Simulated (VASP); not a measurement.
A run of VASP 6.6.1 is set up as follows.

The input POSCAR:

```
SiC3
1.0
    2.7964006874      0.0000000000      0.0000000000
    0.0000000000      2.7964006874      0.0000000000
    0.0000000000      0.0000000000      4.0900436006
C Si
3 1
Direct
    0.5000000000      0.0000000000      0.7862689761
    0.5000000000      0.5000000000      0.0000000000
    0.0000000000      0.5000000000      0.2137310239
    0.0000000000      0.0000000000      0.5000000000
```

Contents of INCAR.step1:

```
PREC     = Accurate       # precision mode
ENCUT    = 660            # plane-wave cutoff, eV
ISMEAR   = 0              # smearing method
SIGMA    = 0.01           # smearing width, eV
LREAL    = F              # projectors in reciprocal space
LASPH    = T              # aspherical terms in the spheres
NELM     = 120            # most SCF steps
NBANDS   = 16             # bands
GGA      = PE             # functional
ALGO     = Normal         # electronic algorithm
EDIFF    = 1E-5           # SCF threshold, eV
LWAVE    = T              # write WAVECAR
LCHARG   = F              # write CHGCAR
GGA_COMPAT= F
```

INCAR.step2

```
PREC     = Accurate       # precision mode
ENCUT    = 660            # plane-wave cutoff, eV
EDIFF    = 1E-6           # SCF threshold, eV
ISMEAR   = 0              # smearing method
SIGMA    = 0.01           # smearing width, eV
LREAL    = F              # projectors in reciprocal space
LASPH    = T              # aspherical terms in the spheres
NELM     = 120            # most SCF steps
ALGO     = Normal         # electronic algorithm
ISIF     = 2              # what is computed and relaxed
LWAVE    = F              # write WAVECAR
LCHARG   = F              # write CHGCAR
METAGGA  = R2SCAN         # meta-GGA
LMIXTAU  = T            
NBANDS   = 16             # bands
ISTART   = 1            
GGA_COMPAT= F
```

KPOINTS

```
regular mesh
0
Gamma
  4 4 4
```

Potentials or basis: VASP PAW PBE potentials, release 64 (C, Si).

Run with:

```console
$ cat potpaw_PBE.64/C/POTCAR potpaw_PBE.64/Si/POTCAR > POTCAR
$ cp INCAR.step1 INCAR
$ mpirun -np 1 vasp_std > vasp.out
$ cp INCAR.step2 INCAR
$ mpirun -np 1 vasp_std > vasp.out
```

**Question.** Estimate the largest force.

**Answer.** 0.058 eV/Å.

**Question.** Predict the pressure.

**Answer.** 0.0 GPa.

**Question.** What does it give for the band gap on the k mesh?

**Answer.** 1.96 eV, indirect (least direct gap 2.15 eV).

Stress tensor (GPa, compression positive):
```
 0.76  0.00  0.00
 0.00  0.76  0.00
 0.00  0.00 -1.65
```

Caveat: the k points lie up to 0.56 Å⁻¹ apart; the PAW data sets were made with another functional, which shifts forces and pressure a little. A k mesh can miss the band edges.

The r2SCAN single point behind this (4 atoms in its input) took 31 s on one MPI rank of Intel Xeon 6975P-C. The host was shared with other jobs, which can slow a run.
